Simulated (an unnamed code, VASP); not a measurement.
**Ca: VASP beside the unnamed code**

Contents of INCAR:

```
SYSTEM = Ca
ALGO = Normal ; EDIFF = 1E-7
ENCUT = 520 ; GGA = PE
ISIF = 2 ; ISMEAR = -1
LASPH = .True. ; LCHARG = .False.
LREAL = .False. ; LWAVE = .False.
NBANDS = 17 ; NELM = 100
PREC = Accurate ; SIGMA = 0.08
```

KPOINTS

```
k-points
0
Gamma
  10 10 10
  0 0 0
```

Contents of POSCAR:

```
Ca
1.0
    0.0000000000      4.1207434094      4.1207434094
    4.1207434094      0.0000000000      4.1207434094
    4.1207434094      4.1207434094      0.0000000000
Ca
2
Direct
   -0.1250000000     -0.1250000000     -0.1250000000
    0.1250000000      0.1250000000      0.1250000000
```

Input for the unnamed code:

```yaml
crystal:
  lattice:
    - [0.0, 4.1207434094, 4.1207434094]
    - [4.1207434094, 0.0, 4.1207434094]
    - [4.1207434094, 4.1207434094, 0.0]
  atoms:
    - { symbol: Ca, position: [-0.125, -0.125, -0.125] }
    - { symbol: Ca, position: [0.125, 0.125, 0.125] }
kpoints:
  mp_grid: { grid: [10, 10, 10] }
scf:
  occupations: { method: fermi_dirac, width: 0.08 }
hamiltonian:
  xc: pbe
  pseudopotentials: { kind: all_electron, lapw: { basis_error: 0.001 } }
output:
  forces: true
  stress: true
  eigenvalues: true
  populations: true
```

Change from the starting cell: volume scaled by 0.88, LAPW.

Alike in both runs: task single point; functional PBE; k mesh 10 × 10 × 10; occupations fermi-dirac, width 0.08 eV; no spin polarisation.

```csv
,VASP,unnamed code
version,VASP 6.6.1,unnamed code
potentials or method,"VASP PAW PBE potentials, release 64 (Ca_sv), cutoff 520 eV","all-electron LAPW, scalar-relativistic"
```

```tsv
	VASP	unnamed code	unnamed code less VASP
pressure (GPa)	0.6	0.6	+0.01
```

The unnamed code ran all-electron here, and VASP with PAW potentials.

Time and hardware:

- unnamed code: 6.5 s of wall time on 1 thread of an Arm Neoverse V1, started by `dft run input.yaml --threads 1 --pin off --max-ram 2048MiB --backend cpu --events-out ev --progress --plain --runs-dir out`.

Each run was timed once on a host shared with other jobs, which can slow it. A run may also have computed things that aren't shown. The unnamed code was a development build. These times show the scale of the cost.
